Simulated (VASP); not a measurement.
# Al3Si2MoN4 (an interface model) in VASP: relaxation of the atoms with PBE+D3(BJ)

Aim: the relaxation of the atoms of Al3Si2MoN4 (an interface model) with PBE+D3(BJ).

All numbers are computed with VASP 6.6.1; they aren't measurements. Logs are shortened: lines on timing, memory, paths and dates and some standing lists are left out, and cuts for length are marked.

### Step 1. The cell of the first run

The cell holds layers of an interface, 10 atoms: a = 2.894 Å, b = 2.894 Å, c = 28.498 Å, α = 90.00°, β = 90.00°, γ = 120.00°.

### Step 2. Relaxation of the atoms, PBE+D3(BJ)

The input, INCAR:

```
  PREC = Accurate
  ENCUT = 520
  EDIFF = 1E-7
  ISMEAR = 1
  SIGMA = 0.1
  LREAL = False
  LASPH = True
  NELM = 120
  ALGO = Normal
  ISIF = 2
  LWAVE = False
  LCHARG = False
  LDIPOL = True
  IDIPOL = 3
  DIPOL = 0.5 0.5 0.540
  GGA = PE
  IVDW = 12
  IBRION = 2
  NSW = 80
  EDIFFG = -0.08
  GGA_COMPAT = False
  NELMIN = 4
  NELMDL = -8
```

The input, KPOINTS:

```
regular mesh
0
Gamma
  10 10 1
```

The input, POSCAR:

```
Al3Si2MoN4
1.0
    2.8939869664      0.0000000000      0.0000000000
   -1.4469934832      2.5062662062      0.0000000000
    0.0000000000      0.0000000000     28.4977557647
Al N Si Mo
3 4 2 1
Selective dynamics
Direct
    0.0000000000      0.0000000000      0.2456333775  F F F
    0.6666670000      0.3333330000      0.3263003738  T T T
    0.3333330000      0.6666670000      0.4069708457  T T T
    0.3333330000      0.6666670000      0.5087332450  T T T
    1.0000000000      0.0000000000      0.5876868306  T T T
    1.0000000000      0.0000000000      0.6754130369  T T T
    0.3333330000      0.6666670000      0.7543666225  T T T
    1.0000000000      0.0000000000      0.5262784862  T T T
    1.0000000000      0.0000000000      0.7368213812  T T T
    0.6666660000      0.3333340000      0.6315499337  T T T
```

Potentials or basis: VASP PAW PBE potentials, release 64 (Al, N, Si, Mo_sv).

Started as:

```bash
> cat potpaw_PBE.64/Al/POTCAR potpaw_PBE.64/N/POTCAR potpaw_PBE.64/Si/POTCAR potpaw_PBE.64/Mo_sv/POTCAR > POTCAR
> mpirun -np 1 vasp_std > vasp.out
```

OUTCAR:

```text
PREC = Accurate
   ENCUT = 520
   EDIFF = 1E-7
   ISMEAR = 1
   LREAL = False
   LASPH = True
   NELM = 120
   ISIF = 2
   GGA = PE
   IVDW = 12
   IBRION = 2
   NSW = 80
   EDIFFG = -0.08
   NELMIN = 4
   NELMDL = -8
 IVDW          = 12

 ion  position               nearest neighbor table
   1  0.000  0.000  0.246-   2 2.84   2 2.84   2 2.84
   2  0.667  0.333  0.326-   1 2.84   1 2.84   1 2.84   3 2.84   3 2.84   3 2.84
   3  0.333  0.667  0.407-   2 2.84   2 2.84   2 2.84
   4  0.333  0.667  0.509-   8 1.74   8 1.74   8 1.74
   5  0.000  0.000  0.588-   8 1.75  10 2.09  10 2.09  10 2.09
   6  0.000  0.000  0.675-   9 1.75  10 2.09  10 2.09  10 2.09
   7  0.333  0.667  0.754-   9 1.74   9 1.74   9 1.74
   8  0.000  0.000  0.526-   4 1.74   4 1.74   4 1.74   5 1.75
   9  0.000  0.000  0.737-   7 1.74   7 1.74   7 1.74   6 1.75
  10  0.667  0.333  0.632-   5 2.09   6 2.09   5 2.09   6 2.09   5 2.09   6 2.09

  LATTYP: Found a hexagonal cell.
 ALAT       =     2.8939869664
 C/A-ratio  =     9.8472301692

  Lattice vectors:

 A1 = (   2.8939869664,   0.0000000000,   0.0000000000)
 A2 = (  -1.4469934832,   2.5062662062,   0.0000000000)
 A3 = (   0.0000000000,   0.0000000000,  28.4977557647)

Analysis of symmetry for initial positions (statically):
=====================================================================
 Subroutine PRICEL returns:
 Original cell was already a primitive cell.

 Routine SETGRP: Setting up the symmetry group for a
 hexagonal supercell.

 Subroutine GETGRP returns: Found  6 space group operations
 (whereof  6 operations were pure point group operations)
 out of a pool of 24 trial point group operations.

The static configuration has the point symmetry C_3v.

Analysis of symmetry for dynamics (positions and initial velocities):
=====================================================================
 Subroutine PRICEL returns:
 Original cell was already a primitive cell.

 Routine SETGRP: Setting up the symmetry group for a
 hexagonal supercell.

 Subroutine GETGRP returns: Found  6 space group operations
 (whereof  6 operations were pure point group operations)
 out of a pool of 24 trial point group operations.

The dynamic configuration has the point symmetry C_3v.

Analysis of constrained symmetry for selective dynamics:
=====================================================================
 Subroutine PRICEL returns:
 Original cell was already a primitive cell.

 Routine SETGRP: Setting up the symmetry group for a
 hexagonal supercell.

 Subroutine GETGRP returns: Found  6 space group operations
 (whereof  6 operations were pure point group operations)
 out of a pool of 24 trial point group operations.

The constrained configuration has the point symmetry C_3v.

 Subroutine INISYM returns: Found  6 space group operations
 (whereof  6 operations are pure point group operations),
 and found     1 'primitive' translations

----------------------------------------------------------------------------------------

                                     Primitive cell

  volume of cell :     206.6971

  direct lattice vectors                    reciprocal lattice vectors
     2.893986966  0.000000000  0.000000000     0.345544058  0.199499957  0.000000000
    -1.446993483  2.506266206  0.000000000     0.000000000  0.398999914  0.000000000
     0.000000000  0.000000000 28.497755765     0.000000000  0.000000000  0.035090483

  length of vectors
     2.893986966  2.893986945 28.497755765     0.398999911  0.398999914  0.035090483

  position of ions in fractional coordinates (direct lattice)
     0.000000000  0.000000000  0.245633377
     0.666667000  0.333333000  0.326300374
     0.333333000  0.666667000  0.406970846
     0.333333000  0.666667000  0.508733245
     0.000000000  0.000000000  0.587686831
     0.000000000  0.000000000  0.675413037
     0.333333000  0.666667000  0.754366623
     0.000000000  0.000000000  0.526278486
     0.000000000  0.000000000  0.736821381
     0.666666000  0.333334000  0.631549934

[... 35 lines left out ...]
 ===========================================

 Found     14 irreducible k-points:

 Following reciprocal coordinates:
            Coordinates               Weight
  0.000000  0.000000  0.000000      1.000000
  0.100000 -0.000000  0.000000      6.000000
  0.200000 -0.000000  0.000000      6.000000
  0.300000  0.000000  0.000000      6.000000
  0.400000 -0.000000  0.000000      6.000000
  0.500000 -0.000000  0.000000      3.000000
  0.100000  0.100000  0.000000      6.000000
  0.200000  0.100000  0.000000     12.000000
  0.300000  0.100000  0.000000     12.000000
  0.400000  0.100000  0.000000     12.000000
  0.200000  0.200000  0.000000      6.000000
  0.300000  0.200000  0.000000     12.000000
  0.400000  0.200000  0.000000      6.000000
  0.300000  0.300000  0.000000      6.000000
   k-points           NKPTS =     14   k-points in BZ     NKDIM =     14   number of bands    NBANDS=     31
   number of dos      NEDOS =    301   number of ions     NIONS =     10
   total plane-waves  NPLWV = 124416
   dimension x,y,z NGX =    24 NGY =   24 NGZ =  216
   dimension x,y,z NGXF=    48 NGYF=   48 NGZF=  432
   ions per type =               3   4   2   1
   NGX,Y,Z   is equivalent  to a cutoff of  13.79, 13.79, 12.60 a.u.
   NGXF,Y,Z  is equivalent  to a cutoff of  27.57, 27.57, 25.20 a.u.
 SYSTEM =  unknown system
   PREC   = accura    normal or accurate (medium, high low for compatibility)
   ISTART =      0    job   : 0-new  1-cont  2-samecut
   ICHARG =      2    charge: 1-file 2-atom 10-const
   ISPIN  =      1    spin polarized calculation?
   LNONCOLLINEAR =      F non collinear calculations
   LSORBIT =      F    spin-orbit coupling
   LASPH  =      T    aspherical Exc in radial PAW
   ENCUT  =  520.0 eV  38.22 Ry    6.18 a.u.   5.38  5.38 52.99*2*pi/ulx,y,z
   NELM   =    120;   NELMIN=  4; NELMDL= -8     # of ELM steps
   EDIFF  = 0.1E-06   stopping-criterion for ELM
   LREAL  =      F    real-space projection
   EDIFFG = -.8E-01   stopping-criterion for IOM
   NSW    =     80    number of steps for IOM
   IBRION =      2    ionic relax: 0-MD 1-quasi-New 2-CG
   NFREE  =      1    steps in history (QN), initial steepest desc. (CG)
   ISIF   =      2    stress and relaxation
   ISYM   =      2    0-nonsym 1-usesym 2-fastsym
   POTIM  = 0.5000    time-step for ionic-motion
   TEBEG  =    0.0;   TEEND  =   0.0 temperature during run
   PSTRESS=    0.0 pullay stress
   NELECT =      51.0000    total number of electrons
   NUPDOWN=      -1.0000    fix difference up-down
   EMIN   =  10.00;   EMAX   =-10.00  energy-range for DOS
   EFERMI =   0.00;   METHOD = LEGACY
   ISMEAR =     1;   SIGMA  =   0.10  broadening in eV -4-tet -1-fermi 0-gaus
   EFERMI_NEDOS =   21; number of points for ismear=-14 and -15
   IALGO  =     38    algorithm
   IMIX   =      4    mixing-type and parameters
     AMIX     =   0.40;   BMIX     =  1.00
     AMIX_MAG =   1.60;   BMIX_MAG =  1.00
  volume/ion in A,a.u.               =      20.67       139.49
  Fermi-wavevector in a.u.,A,eV,Ry     =   1.026802  1.940375 14.344929  1.054323
  Thomas-Fermi vector in A             =   2.160714
   LORBIT       =      0    0 simple, 1 ext, 2 COOP (PROOUT), +10 PAW based schemes
   GGA     = PE    functional components
   LHFCALC =     F    Hartree Fock is set to
   AEXX    =    0.0000 exact exchange contribution
   IVDW    =    12    specifies the selected vdW correction
   LEPSILON=     F    determine dielectric tensor
   LRPA    =     F    only Hartree local field effects (RPA)
 conjugate gradient relaxation of ions
 non-spin polarized calculation
 Methfessel and Paxton  Order N= 1 SIGMA  =   0.10
  energy-cutoff  :      520.00
  volume of cell :      206.70
 maximum number of plane-waves:      5649
 NGX is ok and might be reduce to    24
   NGX = 11   NGY = 11   NGZ =105

 dipolmoment           0.000000      0.000000      0.531291 electrons x Angstroem

--------------------------------------- Ionic step        1  -------------------------------------------

 number of electron      50.9999996 magnetization

 Free energy of the ion-electron system (eV)
  ---------------------------------------------------
  ext. energy  EPLUGINS =         0.00000000
  ---------------------------------------------------
  free energy    TOTEN  =       -72.10193238 eV

  energy without entropy =      -72.09629781  energy(sigma->0) =      -72.10005419

------------------------ aborting loop because EDIFF is reached ----------------------------------------

 Edisp (eV)   -2.78510

 E8    (eV) :    -1.1323
[... 281 lines left out ...]
 number of electron      50.9999996 magnetization

------------------------ aborting loop because EDIFF is reached ----------------------------------------

 vacuum level on the upper side and lower side of the slab       (xc-potential included)        -0.385        -0.003

 Edisp (eV)   -2.78895

 E8    (eV) :    -1.1340

  FORCE on cell =-STRESS in cart. coord.  units (eV):
  Direction    XX          YY          ZZ          XY          YZ          ZX
  --------------------------------------------------------------------------------------
  -------------------------------------------------------------------------------------
  Total      -2.53316    -2.53316     0.35356     0.00000     0.00000     0.00000
  in kB     -19.63533   -19.63533     2.74059     0.00000     0.00000     0.00000
  external pressure =      -12.18 kB  Pullay stress =        0.00 kB
[... 31 lines left out ...]
--------------------------------------- Ionic step        8  -------------------------------------------

 number of electron      50.9999996 magnetization

 dipolmoment           0.000000      0.000000     -0.020870 electrons x Angstroem

 Free energy of the ion-electron system (eV)
  ---------------------------------------------------
  ext. energy  EPLUGINS =         0.00000000
  ---------------------------------------------------
  free energy    TOTEN  =       -72.10824196 eV

  energy without entropy =      -72.10252999  energy(sigma->0) =      -72.10633797

 E-fermi :   4.1723     XC(G=0):  -7.0596

 val. band max:        4.0972584342   @ k =   0.4000   0.2000   0.0000
 cond. band min:       4.1963314888   @ k =   0.3000   0.1000   0.0000
 fundamental gap:      0.0990730546
 Fermi energy:         4.1722568063

 k-point     1 :       0.0000    0.0000    0.0000
  band No.  band energies     occupation
      1     -59.1013      2.00000
      2     -33.2250      2.00000
      3     -32.8041      2.00000
      4     -32.8041      2.00000
      5     -16.7905      2.00000
      6     -16.5193      2.00000
[... 465 lines left out ...]
     30       6.2148      0.00000
     31       6.4171      0.00000

------------------------ aborting loop because EDIFF is reached ----------------------------------------

 vacuum level on the upper side and lower side of the slab       (xc-potential included)        -0.385         0.041

 Edisp (eV)   -2.78932

 E8    (eV) :    -1.1341

  FORCE on cell =-STRESS in cart. coord.  units (eV):
  Direction    XX          YY          ZZ          XY          YZ          ZX
  --------------------------------------------------------------------------------------
  -------------------------------------------------------------------------------------
  Total      -2.47649    -2.47649     0.58428     0.00000    -0.00000     0.00000
  in kB     -19.19606   -19.19606     4.52892     0.00000    -0.00000     0.00000
  external pressure =      -11.29 kB  Pullay stress =        0.00 kB
[... 25 lines left out ...]
  FREE ENERGIE OF THE ION-ELECTRON SYSTEM (eV)
  ---------------------------------------------------
  free  energy   TOTEN  =       -74.8975647490 eV

  energy  without entropy=      -74.8918527761  energy(sigma->0) =      -74.89566076

 reached required accuracy - stopping structural energy minimisation

 vacuum level on the upper side and lower side of the slab         7.495         7.932
```

It took 34 min on 1 thread of Intel Xeon 8259CL, shared host; peak memory 0.44 GiB.

What came out:

```yaml
Free_energy: -74.8976 eV
Energy_gained_by_relaxing: 1.1 meV/atom
Ionic_steps: 8
Band_gap_on_the_k_mesh: zero (an odd number of electrons rules out a gap without spin polarisation)
Dispersion_energy_per_atom: -0.279 eV
```

Step by step:
| step | energy change (eV) | largest force on free atoms (eV/Å) | pressure (GPa) |
| --- | --- | --- | --- |
| 1 | 0.0000 | 0.6015 | -1.56 |
| 2 | 0.0068 | 0.9400 | -1.43 |
| 3 | -0.0065 | 0.2160 | -1.52 |
| 4 | -0.0086 | 0.1207 | -1.41 |
| 5 | -0.0086 | 0.1156 | -1.42 |
| 6 | -0.0095 | 0.0802 | -1.33 |
| 7 | -0.0100 | 0.0882 | -1.22 |
| 8 | -0.0105 | 0.0459 | -1.13 |

Final structure:
```
Al N Si Mo
1.0
     2.89399    0.00000    0.00000
    -1.44699    2.50627    0.00000
     0.00000    0.00000   28.49776
Al N Si Mo
3 4 2 1
Cartesian
  0.0000 0.0000 7.0000
  1.4470 0.8354 9.2899
  0.0000 1.6708 11.5894
  0.0000 1.6708 14.5124
  -1.4470 2.5063 16.7554
  -1.4470 2.5063 19.2414
  0.0000 1.6708 21.4894
  -1.4470 2.5063 15.0268
  -1.4470 2.5063 20.9807
  1.4470 0.8354 17.9999
```

Levels at points of the mesh, in eV from the Fermi level:
```
           k point  band 21  band 22  band 23  band 24  band 25  band 26  band 27  band 28  band 29  band 30
(0.00, 0.00, 0.00)    -4.51    -4.51    -4.40    -2.69    -1.90     0.87     0.87     0.96     1.22     1.22
(0.50, 0.00, 0.00)    -4.02    -3.92    -3.37    -2.98    -2.79    -0.53    -0.22     0.43     0.91     1.25
```
